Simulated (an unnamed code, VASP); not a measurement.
# GaSbTeSe2 in VASP and in the unnamed code

INCAR

```
SYSTEM = GaSbTeSe2
  ALGO = Normal
  EDIFF = 1E-6
  ENCUT = 520
  GGA = PE
  ISIF = 2
  ISMEAR = 0
  LASPH = .TRUE.
  LCHARG = .TRUE.
  LELF = .TRUE.
  LREAL = .FALSE.
  LVHAR = .TRUE.
  LWAVE = .FALSE.
  NBANDS = 26
  NELM = 80
  PREC = Accurate
  SIGMA = 0.1
```

The input KPOINTS:

```
k-points
0
G
  6 6 2
  0 0 0
```

The input POSCAR:

```
GaSbTeSe2
1.0
    4.5925734700      0.0000000000      0.0000000000
   -2.2962867300      3.9772852900      0.0000000000
    0.0000000000      0.0000000000      7.4849331400
Ga Sb Te Se
1 1 1 2
Direct
    0.6666666700      0.3333333300      0.3759790100
    0.3333333300      0.6666666700      0.6396570200
    0.0000000000      0.0000000000      0.9837579700
    0.3333333300      0.6666666700      0.2524360100
    0.6666666700      0.3333333300      0.7481700200
```

Input for the unnamed code:

```yaml
crystal:
  lattice:
    - [4.59257347, 0.0, 0.0]
    - [-2.29628673, 3.97728529, 0.0]
    - [0.0, 0.0, 7.48493314]
  atoms:
    - { symbol: Ga, position: [0.66666667, 0.33333333, 0.37597901] }
    - { symbol: Sb, position: [0.33333333, 0.66666667, 0.63965702] }
    - { symbol: Te, position: [0.0, 0.0, 0.98375797] }
    - { symbol: Se, position: [0.33333333, 0.66666667, 0.25243601] }
    - { symbol: Se, position: [0.66666667, 0.33333333, 0.74817002] }
basis:
  ecutwfc: 420
kpoints:
  mp_grid: { grid: [6, 6, 2] }
hamiltonian:
  xc: pbe
scf:
  occupations: { method: gaussian, width: 0.1 }
  lower_state_search: "off"
output:
  forces: true
  stress: true
  eigenvalues: true
```

Change from the starting cell: species swapped into the TbZnCuAs2 type (P3m1, No. 156).

Alike in both runs: task single point; functional PBE; k mesh 6 × 6 × 2; occupations gaussian, width 0.1 eV; no spin polarisation.

```csv
,VASP,unnamed code
version,VASP 6.6.1,unnamed code
potentials or method,"VASP PAW PBE potentials, release 64 (Ga_d, Sb, Te, Se)","scalar-relativistic, plane waves, PAW"
plane-wave cutoff (eV),520,420
valence electrons in the cell,36,76
```

|  | VASP | unnamed code | unnamed code less VASP |
| --- | --- | --- | --- |
| gap on the k mesh at the Fermi level (eV) | none | none | - |
| pressure (GPa) | 2.9 | 2.9 | +0.02 |
| traceless stress, the component that is largest in VASP (GPa) | -1.10 | -1.10 | 0.000 |
| rms of the force components (eV/Å) | 0.204 | 0.203 | -0.0005 |

Atom by atom the forces differ by 0.002 eV/Å (rms over components). A gap of «none» marks a metal or a gap that the smearing closes. The functional is the same, so the differences come from potentials, cutoffs and numerics. VASP's potentials hold 36 valence electrons a cell and the unnamed code's 76, so a difference there can come from the potentials and not from the codes.

The k mesh is coarse, so the values compare programs but aren't converged. Neither program's run includes spin-orbit coupling.

Run times:

- unnamed code: 5.5 s of wall time on 1 thread of an Intel Xeon 6975P-C (Granite Rapids), started by `dft run input.yaml --threads 1 --pin off --max-ram 2560MiB --backend cpu --events-out ev --progress --plain --runs-dir out`.

Each run was timed once on a shared host, so it is rough. A run may also have computed things that aren't shown. The unnamed code was a development build.
